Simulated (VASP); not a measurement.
InAs, 8 atoms in the cell. Symmetry: Pmma, No. 51, orthorhombic system. Conventional cell: a = 8.334 Å, b = 4.745 Å, c = 4.493 Å, α = 90.00°, β = 90.00°, γ = 90.00°. In (site symmetry mm2) has 6 As at 2.63 to 3.57 Å and 4 In at 3.54 Å within 3.6 Å. Within 3.1 Å of In (site symmetry 2/m) lie 4 As at 2.37 to 2.63 Å. As (site symmetry mm2) has 6 In at 2.63 to 3.57 Å and 4 As at 3.54 Å within 3.6 Å. As (site symmetry 2/m) has 4 In at 2.37 to 2.63 Å within 3.1 Å. The cell was generated, and may not be a known phase.

| Item | Value |
| --- | --- |
| Program | VASP 6.6.1 |
| Task | single point |
| Functional | PBE |
| Potentials or basis | VASP PAW PBE potentials, release 64 (In_d, As) |
| Cutoff | 520 eV |
| k mesh | 2 × 4 × 4 |
| Occupations | gaussian, width 0.1 eV |
| Spin | no spin polarisation |
| Dipole correction | no |
| Further INCAR settings | ALGO = Normal; EDIFF = 1e-06; NBANDS = 46 |

Potentials or basis: VASP PAW PBE potentials, release 64 (In_d, As).

The run is started by

```sh
$ cat potpaw_PBE.64/In_d/POTCAR potpaw_PBE.64/As/POTCAR > POTCAR
$ mpirun -np 1 vasp_std > vasp.out
```

Hardware: 1 thread of Intel(R) Xeon(R) 6975P-C (Granite Rapids), on a shared host.

How long does it take, and how much memory?

Run time: 78 s on 1 thread of Intel(R) Xeon(R) 6975P-C (Granite Rapids), on a shared host, peak memory 0.34 GiB. Counts: scf iterations 13, k points 18.
